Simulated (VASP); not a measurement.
## F2: relaxation of the atoms with PBE+D3(BJ)

F2, in a box:

```
CELL_PARAMETERS angstrom
10.00000 0.00000 0.00000
0.00000 10.50000 0.00000
0.00000 0.00000 11.00000
ATOMIC_POSITIONS crystal
F 0.50000 0.50000 0.43591
F 0.50000 0.50000 0.56409
```

* Program: VASP 6.6.1
* Task: relaxation of the atoms
* Functional: PBE
* Dispersion: D3(BJ)
* Potentials or basis: VASP PAW PBE potentials, release 64 (F)
* Cutoff: 520 eV
* k mesh: 1 × 1 × 1
* Occupations: gaussian, width 0.01 eV
* Spin: no spin polarisation
* Dipole correction: no
* Further INCAR settings: ALGO = Normal; EDIFF = 1e-07; NELMDL = -8; IBRION = 2; EDIFFG = -0.004; NSW = 80

```
Energy gained by relaxing       : 1.9 meV/atom
Ionic steps                     : 3
Gap between the frontier levels : 3.41 eV
Dispersion energy per atom      : -0.002 eV
```

Step by step:
```csv
step,energy change (eV),largest force (eV/Å),pressure (GPa)
1,0.0000,0.5239,0.02
2,0.0173,1.1216,-0.09
3,-0.0037,0.0011,-0.01
```

Final structure:
```cif
data_structure
_symmetry_space_group_name_H-M 'P 1'
_symmetry_Int_Tables_number 1
_cell_length_a 10.0000
_cell_length_b 10.5000
_cell_length_c 11.0000
_cell_angle_alpha 90.000
_cell_angle_beta 90.000
_cell_angle_gamma 90.000
_cell_volume 1155.00
loop_
_atom_site_label
_atom_site_type_symbol
_atom_site_fract_x
_atom_site_fract_y
_atom_site_fract_z
_atom_site_occupancy
F1 F 0.50000 0.50000 0.43525 1
F2 F 0.50000 0.50000 0.56475 1
```

Levels at points of the mesh, in eV from the valence-band top:
```
           k point  band 4  band 5  band 6  band 7  band 8  band 9  band 10  band 11
(0.00, 0.00, 0.00)   -3.28   -3.28    0.00    0.00    3.41    9.11    10.35    10.38
```

Wall time 4.5 min on 1 thread of Intel(R) Xeon(R) Processor (Emerald Rapids) (shared host), peak memory 1 GiB.
